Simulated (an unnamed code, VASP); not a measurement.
# One calculation of BP, two programs

File INCAR:

```
SYSTEM = BP
  ALGO = Normal
  DIPOL = 0.5 0.5 0.500
  EDIFF = 1E-6
  ENCUT = 420
  GGA = PE
  GGA_COMPAT = .FALSE.
  IDIPOL = 3
  ISIF = 2
  ISMEAR = 0
  LASPH = .TRUE.
  LCHARG = .FALSE.
  LDIPOL = .TRUE.
  LREAL = .FALSE.
  LWAVE = .FALSE.
  NBANDS = 11
  NELM = 120
  NELMDL = -8
  PREC = Accurate
  SIGMA = 0.02
```

Contents of KPOINTS:

```
k-points
0
G
  12 12 1
  0 0 0
```

The input POSCAR:

```
BP
1.0
    3.0350000000      0.0000000000      0.0000000000
   -1.5175000000      2.6283871005      0.0000000000
    0.0000000000      0.0000000000     28.0000000000
B P
1 1
Direct
    0.3333333333      0.6666666667      0.5076607143
    0.6666666667      0.3333333333      0.4923392857
```

Input for the unnamed code:

```yaml
crystal:
  lattice:
    - [3.035, 0.0, 0.0]
    - [-1.5175, 2.6283871005, 0.0]
    - [0.0, 0.0, 28.0]
  atoms:
    - { symbol: B, position: [0.3333333333, 0.6666666667, 0.5076607143] }
    - { symbol: P, position: [0.6666666667, 0.3333333333, 0.4923392857] }
  periodic: [true, true, false]
basis:
  ecutwfc: 420
kpoints:
  mp_grid: { grid: [12, 12, 1] }
hamiltonian:
  xc: pbe
scf:
  occupations: { method: gaussian, width: 0.02 }
output:
  forces: true
  stress: true
  eigenvalues: true
```

Alike in both runs: task single point; functional PBE; k mesh 12 × 12 × 1; occupations gaussian, width 0.02 eV; no spin polarisation.

```csv
,VASP,unnamed code
version,VASP 6.6.1,unnamed code
potentials or method,"VASP PAW PBE potentials, release 64 (B, P)","scalar-relativistic, plane waves, PAW"
plane-wave cutoff (eV),420,420
valence electrons in the cell,8,8
```

The unnamed code gave:

* gap on the k mesh at the Fermi level (eV): 1.12
* least direct gap on the mesh (eV): 1.12
* rms of the force components (eV/Å): 0.571

Task: What did VASP give for the same quantities?

Result: gap on the k mesh at the Fermi level (eV): 1.13; least direct gap on the mesh (eV): 1.13; rms of the force components (eV/Å): 0.577.

Atom by atom the forces differ by 0.006 eV/Å (rms over components).

Run times:

- unnamed code: 3.3 s of wall time on 1 thread of an AMD EPYC 7R43 (Zen 3), started by `dft run input.yaml --threads 1 --pin off --max-ram 3072MiB --backend cpu --events-out ev --progress --plain --runs-dir out`.

Each run was timed once on a shared host, so it is rough. A run may also have computed things that aren't shown. The unnamed code was a development build.
